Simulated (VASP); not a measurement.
# Al2Pt (Fm-3m) in VASP: single point with PBE

Aim: the single point of Al2Pt with PBE.

All numbers are computed with VASP 6.6.1; they aren't measurements. Logs are shortened: lines on timing, memory, paths and dates and some standing lists are left out, and cuts for length are marked.

## Step 1: The cell of the first run

It takes space group Fm-3m (No. 225, cubic). Conventional cell: a = 5.912 Å, b = 5.912 Å, c = 5.912 Å, α = 90.00°, β = 90.00°, γ = 90.00°. Within 3.4 Å of Al (site symmetry -43m) lie 4 Pt at 2.56 Å and 6 Al at 2.96 Å. Pt (site symmetry m-3m) has 8 Al at 2.56 Å within 3.4 Å.

## Step 2: Single point, PBE

File INCAR:

```
SYSTEM = Al2Pt
ALGO = Normal ; EDIFF = 1E-7
ENCUT = 520 ; GGA = PE
ISIF = 2 ; ISMEAR = 0
LASPH = .True. ; LCHARG = .False.
LREAL = .False. ; LWAVE = .False.
NBANDS = 15 ; NELM = 100
PREC = Accurate ; SIGMA = 0.1
```

File KPOINTS:

```
k-points
0
Gamma
  6 6 6
  0 0 0
```

File POSCAR:

```
Al2Pt
1.0
    0.0000000000      2.9562061583      2.9562061583
    2.9562061583      0.0000000000      2.9562061583
    2.9562061583      2.9562061583      0.0000000000
Al Pt
2 1
Direct
    0.2500000000      0.2500000000      0.2500000000
    0.7500000000      0.7500000000      0.7500000000
    0.0000000000      0.0000000000      0.0000000000
```

Potentials or basis: VASP PAW PBE potentials, release 64 (Al, Pt).

Launch:

```sh
$ cat potpaw_PBE.64/Al/POTCAR potpaw_PBE.64/Pt/POTCAR > POTCAR
$ mpirun -np 1 vasp_std > vasp.out
```

OUTCAR:

```text
SYSTEM = Al2Pt
   EDIFF = 1E-7
   ENCUT = 520
   GGA = PE
   ISIF = 2
   ISMEAR = 0
   LASPH = .True.
   LREAL = .False.
   NELM = 100
   PREC = Accurate

 ion  position               nearest neighbor table
   1  0.250  0.250  0.250-   3 2.56   3 2.56   3 2.56   3 2.56   2 2.96   2 2.96   2 2.96   2 2.96
                             2 2.96   2 2.96
   2  0.750  0.750  0.750-   3 2.56   3 2.56   3 2.56   3 2.56   1 2.96   1 2.96   1 2.96   1 2.96
                             1 2.96   1 2.96
   3  0.000  0.000  0.000-   2 2.56   2 2.56   2 2.56   1 2.56   2 2.56   1 2.56   1 2.56   1 2.56

  LATTYP: Found a face centered cubic cell.
 ALAT       =     5.9124123166

  Lattice vectors:

 A1 = (   0.0000000000,   2.9562061583,   2.9562061583)
 A2 = (   2.9562061583,   0.0000000000,   2.9562061583)
 A3 = (   2.9562061583,   2.9562061583,   0.0000000000)

Analysis of symmetry for initial positions (statically):
=====================================================================
 Subroutine PRICEL returns:
 Original cell was already a primitive cell.

 Routine SETGRP: Setting up the symmetry group for a
 face centered cubic supercell.

 Subroutine GETGRP returns: Found 48 space group operations
 (whereof 48 operations were pure point group operations)
 out of a pool of 48 trial point group operations.

The static configuration has the point symmetry O_h .

Analysis of symmetry for dynamics (positions and initial velocities):
=====================================================================
 Subroutine PRICEL returns:
 Original cell was already a primitive cell.

 Routine SETGRP: Setting up the symmetry group for a
 face centered cubic supercell.

 Subroutine GETGRP returns: Found 48 space group operations
 (whereof 48 operations were pure point group operations)
 out of a pool of 48 trial point group operations.

The dynamic configuration has the point symmetry O_h .

 Subroutine INISYM returns: Found 48 space group operations
 (whereof 48 operations are pure point group operations),
 and found     1 'primitive' translations

----------------------------------------------------------------------------------------

                                     Primitive cell

  volume of cell :      51.6695

  direct lattice vectors                    reciprocal lattice vectors
     0.000000000  2.956206158  2.956206158    -0.169135701  0.169135701  0.169135701
     2.956206158  0.000000000  2.956206158     0.169135701 -0.169135701  0.169135701
     2.956206158  2.956206158  0.000000000     0.169135701  0.169135701 -0.169135701
[... 89 lines left out ...]
   NUPDOWN=      -1.0000    fix difference up-down
   EMIN   =  10.00;   EMAX   =-10.00  energy-range for DOS
   EFERMI =   0.00;   METHOD = LEGACY
   ISMEAR =     0;   SIGMA  =   0.10  broadening in eV -4-tet -1-fermi 0-gaus
   EFERMI_NEDOS =   21; number of points for ismear=-14 and -15
   IALGO  =     38    algorithm
   IMIX   =      4    mixing-type and parameters
     AMIX     =   0.40;   BMIX     =  1.00
     AMIX_MAG =   1.60;   BMIX_MAG =  1.00
  volume/ion in A,a.u.               =      17.22       116.23
  Fermi-wavevector in a.u.,A,eV,Ry     =   1.107567  2.092999 16.690338  1.226705
  Thomas-Fermi vector in A             =   2.244083
   LORBIT       =      0    0 simple, 1 ext, 2 COOP (PROOUT), +10 PAW based schemes
   GGA     = PE    functional components
   LHFCALC =     F    Hartree Fock is set to
   AEXX    =    0.0000 exact exchange contribution
   IVDW    =     0    specifies the selected vdW correction
   LEPSILON=     F    determine dielectric tensor
   LRPA    =     F    only Hartree local field effects (RPA)
 non-spin polarized calculation
 Gauss-broadening in eV      SIGMA  =   0.10
  energy-cutoff  :      520.00
  volume of cell :       51.67
 maximum number of plane-waves:      1411
   NGX = 15   NGY = 15   NGZ = 15

 number of electron      16.0000000 magnetization

 Free energy of the ion-electron system (eV)
  ---------------------------------------------------
  ext. energy  EPLUGINS =         0.00000000
  ---------------------------------------------------
  free energy    TOTEN  =       -16.26445820 eV

  energy without entropy =      -16.26154095  energy(sigma->0) =      -16.26299957

 E-fermi :   7.9093     XC(G=0): -10.6954

 val. band max:        7.8569729856   @ k =  -0.3333   0.3333   0.0000
 cond. band min:       8.1245885391   @ k =   0.5000   0.3333   0.1667
 fundamental gap:      0.2676155536
 Fermi energy:         7.9093464889

 k-point     1 :       0.0000    0.0000    0.0000
  band No.  band energies     occupation
      1      -2.3334      2.00000
      2       2.8334      2.00000
      3       2.8334      2.00000
      4       2.8334      2.00000
      5       4.1861      2.00000
      6       4.1861      2.00000
      7      10.8357      0.00000
      8      11.7075      0.00000
      9      11.7075      0.00000
     10      11.7075      0.00000
     11      13.2863      0.00000
     12      13.2863      0.00000
     13      13.2863      0.00000
     14      14.2203      0.00000
[... 257 lines left out ...]
      2       1.9458      2.00000
      3       2.0752      2.00000
      4       3.3771      2.00000
      5       4.1012      2.00000
      6       4.5985      2.00000
      7       4.6237      2.00000
      8       5.6447      2.00000
      9       6.8790      2.00000
     10      12.0365      0.00000
     11      12.6036      0.00000
     12      14.2828      0.00000
     13      15.9753      0.00000
     14      17.9769      0.00000
     15      19.2277      0.00000

------------------------ aborting loop because EDIFF is reached ----------------------------------------

  FORCE on cell =-STRESS in cart. coord.  units (eV):
  Direction    XX          YY          ZZ          XY          YZ          ZX
  --------------------------------------------------------------------------------------
  -------------------------------------------------------------------------------------
  Total        0.6662536      0.6662536      0.6662536      0.0000000     -0.0000000      0.0000000
  in kB       20.6593191     20.6593191     20.6593191      0.0000000     -0.0000000      0.0000000
  external PRESSURE =      20.6593191 kB  Pullay stress =       0.0000000 kB

 VOLUME and BASIS-vectors are now :
 -----------------------------------------------------------------------------
  energy-cutoff  :      520.00
  volume of cell :       51.67
      direct lattice vectors                 reciprocal lattice vectors
     0.000000000  2.956206158  2.956206158    -0.169135701  0.169135701  0.169135701
     2.956206158  0.000000000  2.956206158     0.169135701 -0.169135701  0.169135701
     2.956206158  2.956206158  0.000000000     0.169135701  0.169135701 -0.169135701

 POSITION                                       TOTAL-FORCE (eV/Angst)
 -----------------------------------------------------------------------------------
      1.47810      1.47810      1.47810         0.000000      0.000000      0.000000
      4.43431      4.43431      4.43431        -0.000000     -0.000000     -0.000000
      0.00000      0.00000      0.00000        -0.000000      0.000000      0.000000
 -----------------------------------------------------------------------------------
    total drift:                                0.000000     -0.000000      0.000000

  FREE ENERGIE OF THE ION-ELECTRON SYSTEM (eV)
  ---------------------------------------------------
  free  energy   TOTEN  =       -16.2644581956 eV

  energy  without entropy=      -16.2615409508  energy(sigma->0) =      -16.26299957
```

It took 11 s on 1 thread of Intel Xeon Platinum 8259CL at 2.50GHz (Skylake/Cascade Lake), shared host; peak memory 0.17 GiB.

Results:

* Free energy: -16.2645 eV
* Pressure: 2.1 GPa
* Band gap on the k mesh: zero (band 8 reaches 11.71 eV, above the bottom of band 9 at 6.28 eV)

Caveat: spin-orbit coupling is left out, which moves the levels of the heavy elements.
